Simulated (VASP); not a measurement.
A run of VASP 6.6.1 is set up as follows.

Contents of INCAR:

```
SYSTEM = AlN
PREC = Accurate ; ENCUT = 520
EDIFF = 1E-6 ; ISMEAR = 0
SIGMA = 0.05 ; LREAL = .FALSE.
LASPH = .TRUE. ; NELM = 60
ALGO = Normal ; ISIF = 2
LWAVE = .FALSE. ; LCHARG = .FALSE.
GGA = PS ; NBANDS = 26
```

The input KPOINTS:

```
Automatic mesh
0
G
  6 6 6
  0 0 0
```

POSCAR

```
AlN
1.0
    4.3771405283      0.0000000000      0.0000000000
    0.0000000000     -4.3771405283      0.0000000000
    0.0000000000      0.0000000000     -4.3771405283
Al N
4 4
Direct
   -0.0610641494      0.1439295805     -0.0610641494
    0.5000000000      0.5000000000      0.0000000000
    0.5000000000      0.0000000000      0.5000000000
    0.0000000000      0.5000000000      0.5000000000
    0.7500000000      0.7500000000      0.7500000000
    0.2500000000      0.2500000000      0.7500000000
    0.2500000000      0.7500000000      0.2500000000
    0.7500000000      0.2500000000      0.2500000000
```

Potentials or basis: VASP PAW PBE potentials, release 64 (Al, N).

The run is started by

```console
$ cat potpaw_PBE.64/Al/POTCAR potpaw_PBE.64/N/POTCAR > POTCAR
$ mpirun -np 1 vasp_std > vasp.out
```

Problem. Estimate the largest force.

Solution. 8.295 eV/Å.

Problem. Predict the pressure.

Solution. 10.2 GPa.

Stress tensor (GPa, compression positive):
```
16.63  1.55 10.29
 1.55 -2.55 -1.55
10.29 -1.55 16.63
```

Caveat: the cell differs from its parent crystal (atom 1 (Al) moved by -0.378 Å along [1 1 0] and -0.630 Å along [0 0 1]); the stress differs along the axes, from -3 to 17 GPa; the PAW data sets were made with another functional, which shifts forces and pressure a little.

The PBEsol single point behind this (8 atoms in its input) took 2.7 min of wall time on one MPI rank of Intel Xeon Platinum 8375C (Ice Lake). The host was shared with other jobs.
